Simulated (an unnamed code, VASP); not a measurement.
**InSb: VASP beside the unnamed code**

```
In Sb
1.0
     5.92042    0.00000    0.00000
     0.00000    5.93800    0.00000
     0.00000    0.00000    3.22250
In Sb
2 2
Direct
  0.00000 0.00000 0.00881
  0.50000 0.50000 0.99120
  0.00000 0.50000 0.27700
  0.50000 0.00000 0.72300
```

Alike in both runs: task single point; functional PBE; k mesh 10 × 10 × 18; occupations gaussian, width 0.1 eV; no spin polarisation.

|  | VASP | unnamed code |
| --- | --- | --- |
| version | VASP 6.6.1 | unnamed code |
| potentials or method | VASP PAW PBE potentials, release 64 (In_d, Sb) | scalar-relativistic, plane waves, PAW |
| plane-wave cutoff (eV) | 520 | 420 |
| valence electrons in the cell | 36 | 56 |

The unnamed code gave:

* gap on the k mesh at the Fermi level (eV): none
* pressure (GPa): 0.0
* traceless stress, the component that is largest in VASP (GPa): 0.76
* rms of the force components (eV/Å): 0.021

Task: Estimate VASP's values.

Result: gap on the k mesh at the Fermi level (eV): none; pressure (GPa): -0.1; traceless stress, the component that is largest in VASP (GPa): 0.75; rms of the force components (eV/Å): 0.021.

Atom by atom the forces differ by 0.000 eV/Å (rms over components). A gap of «none» marks a metal or a gap that the smearing closes. VASP's potentials hold 36 valence electrons a cell and the unnamed code's 56, so a difference there can come from the potentials and not from the codes.

Neither program's run includes spin-orbit coupling.

Time and hardware:

- unnamed code: 73 s of wall time on 1 thread of an Intel Xeon at 2.7 GHz, started by `dft run input.yaml --threads 1 --pin off --max-ram 2560MiB --backend cpu --events-out ev --progress --plain --runs-dir out`.

Each time is that of a single run on a shared host, so it is rough. A run may also have computed things that aren't shown. The unnamed code was a development build. These times show the scale of the cost.
